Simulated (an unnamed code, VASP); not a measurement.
Two plane-wave programs on HfC

Contents of INCAR:

```
SYSTEM = HfC
PREC = Accurate
ENCUT = 600
EDIFF = 1E-6
ISMEAR = 0
SIGMA = 0.05
LREAL = .False.
LASPH = .True.
NELM = 120
ALGO = Normal
ISIF = 2
LWAVE = .False.
LCHARG = .True.
GGA = PS
LELF = .True.
LVHAR = .True.
NBANDS = 14
GGA_COMPAT = .False.
```

File KPOINTS:

```
Automatic mesh
0
Gamma
  12 12 12
  0 0 0
```

File POSCAR:

```
HfC
1.0
    0.0000000000      2.2868467526      2.2868467526
    2.2868467526      0.0000000000      2.2868467526
    2.2868467526      2.2868467526      0.0000000000
Hf C
1 1
Direct
    0.5000000000      0.5000000000      0.5000000000
    0.0000000000      0.0000000000      0.0000000000
```

Input for the unnamed code:

```yaml
crystal:
  lattice:
    - [0.0, 2.2868467526, 2.2868467526]
    - [2.2868467526, 0.0, 2.2868467526]
    - [2.2868467526, 2.2868467526, 0.0]
  atoms:
    - { symbol: Hf, position: [0.5, 0.5, 0.5] }
    - { symbol: C, position: [0.0, 0.0, 0.0] }
basis:
  ecutwfc: 420
  ecutrho_ratio: 4
kpoints:
  mp_grid: { grid: [12, 12, 12] }
hamiltonian:
  xc: pbesol
scf:
  occupations: { method: gaussian, width: 0.05 }
output:
  forces: true
  stress: true
  eigenvalues: true
```

Alike in both runs: task single point; functional PBEsol; k mesh 12 × 12 × 12; occupations gaussian, width 0.05 eV; no spin polarisation.

|  | VASP | unnamed code |
| --- | --- | --- |
| version | VASP 6.6.1 | unnamed code |
| potentials or method | VASP PAW PBE potentials, release 64 (Hf_pv, C) | scalar-relativistic, plane waves, PAW |
| plane-wave cutoff (eV) | 600 | 420 |
| valence electrons in the cell | 14 | 30 |

```csv
,VASP,unnamed code,unnamed code less VASP
gap on the k mesh at the Fermi level (eV),none,none,-
pressure (GPa),5.4,5.7,+0.30
```

VASP's potentials were made for PBE, not for PBEsol. A gap of «none» marks a metal or a gap that the smearing closes. With one functional, cell and mesh, what is left measures potentials, basis and numerics. VASP's potentials hold 14 valence electrons a cell and the unnamed code's 30, so a difference there can come from the potentials and not from the codes.

Spin-orbit coupling is off throughout.

Time and hardware:

- unnamed code: 0.74 s of wall time on 8 threads of an Intel Xeon Platinum 8259CL (Skylake/Cascade Lake), started by `dft run input.yaml --threads 8 --pin off --max-ram 15360MiB --backend cpu --events-out ev --progress --plain --runs-dir out`.

Each run was timed once on a host shared with other jobs, which can slow it. A run may also have computed things that aren't shown. The unnamed code was a development build.
